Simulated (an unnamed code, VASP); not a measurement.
SbC2 in VASP and in the unnamed code

```xyz
6
Lattice="2.1688 -1.7035 -2.7601 1.7014 -2.1673 2.7617 -3.8374 -3.8364 0.6347" Properties=species:S:1:pos:R:3 pbc="T T T"
Sb    0.0164   -3.8536    0.3181
Sb   -1.6686   -5.5399   -2.1254
C    -0.3223   -3.6429   -2.0820
C    -1.9239   -6.3440    0.9964
C     0.3551   -4.0643    2.7183
C    -1.8808   -5.1996    0.2746
```

Change from the starting cell: CaC2 type (I4/mmm, No. 139); cell x2, atoms moved at random (sigma 0.15 Å) and cell strained at random (1.5 %), then relaxed without symmetry.

Alike in both runs: functional PBE; k mesh 6 × 6 × 4; occupations gaussian, width 0.1 eV; no spin polarisation.

The unnamed code relaxed the structure, and its values are those at the end. VASP's run is a single point on that final structure, the one shown.

|  | VASP | unnamed code |
| --- | --- | --- |
| version | VASP 6.6.1 | unnamed code |
| potentials or method | VASP PAW PBE potentials, release 64 (Sb_d_GW, C) | scalar-relativistic, plane waves, PAW |
| plane-wave cutoff (eV) | 700 | 420 |
| valence electrons in the cell | 46 | 46 |

VASP gave:

| Property | Result |
| --- | --- |
| gap on the k mesh at the Fermi level (eV) | none |
| pressure (GPa) | 0.0 |
| rms of the force components (eV/Å) | 0.027 |

Q: Which values does the unnamed code return?

A: gap on the k mesh at the Fermi level (eV): none; pressure (GPa): 0.0; rms of the force components (eV/Å): 0.003.

A gap of «none» marks a metal or a gap that the smearing closes.

Spin-orbit coupling is off throughout.

How long it took:

|  | VASP | unnamed code |
| --- | --- | --- |
| wall time | not given | 5.3 min |
| run on | 1 core | 1 thread |
| processor | Intel Xeon Platinum 8259CL (Skylake/Cascade Lake) | Arm Neoverse V2 |
| launch command | `mpirun -np 1 vasp_std > vasp.out` | `dft run input.yaml --threads 1 --pin off --max-ram 2560MiB --backend cpu --events-out ev --progress --plain --runs-dir out` |

Each time is that of a single run on a host shared with other jobs, which can slow it. The unnamed code's time covers its whole relaxation, of 15 steps. The unnamed code was a development build.
